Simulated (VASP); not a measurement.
## HfPb3S2 (an interface model): single point with PBE+D3(BJ)

The system is HfPb3S2 (an interface model).

```xyz
6
Lattice="3.6179 0.0000 0.0000 -1.8089 3.1332 0.0000 0.0000 0.0000 25.5062" Properties=species:S:1:pos:R:3 pbc="T T T"
Pb    0.0000    0.0000    7.0000
Pb    1.8089    1.0444    9.6895
Pb    0.0000    2.0888   12.4910
S     0.0000    2.0888   15.4684
S     1.8089    1.0444   18.4063
Hf    3.6179    0.0000   16.9697
```

| Property | Result |
| --- | --- |
| Program | VASP 6.6.1 |
| Task | single point |
| Functional | PBE |
| Dispersion | D3(BJ) |
| Potentials or basis | VASP PAW PBE potentials, release 64 (Pb_d, S, Hf_pv) |
| Cutoff | 400 eV |
| k mesh | 8 × 8 × 1 |
| Occupations | methfessel-paxton, width 0.1 eV |
| Spin | no spin polarisation |

```json
{"Largest force": "0.086 eV/Å", "Band gap on the k mesh": "zero (bands 32 and 33 overlap by 1.94 eV)", "Dispersion energy per atom": "-0.305 eV"}
```

Forces on the atoms (eV/Å):
```
Pb   0.000  0.000  0.039
Pb   0.000  0.000 -0.028
Pb   0.000  0.000 -0.023
S    0.000  0.000  0.086
S    0.000  0.000 -0.059
Hf   0.000  0.000 -0.016
```

Levels at points of the mesh, in eV from the Fermi level:
```tsv
k point	band 30	band 31	band 32	band 33	band 34	band 35
(0.00, 0.00, 0.00)	-1.54	0.30	0.74	0.74	1.45	2.96
(0.50, 0.00, 0.00)	-2.55	-2.43	-2.25	-0.30	1.10	1.60
```

Wall time 2.1 min on 1 thread of Intel(R) Xeon(R) Platinum 8375C CPU @ 2.90GHz (Ice Lake) (shared host), peak memory 0.33 GiB.

Caveat: spin-orbit coupling is left out, which moves the levels of the heavy elements.
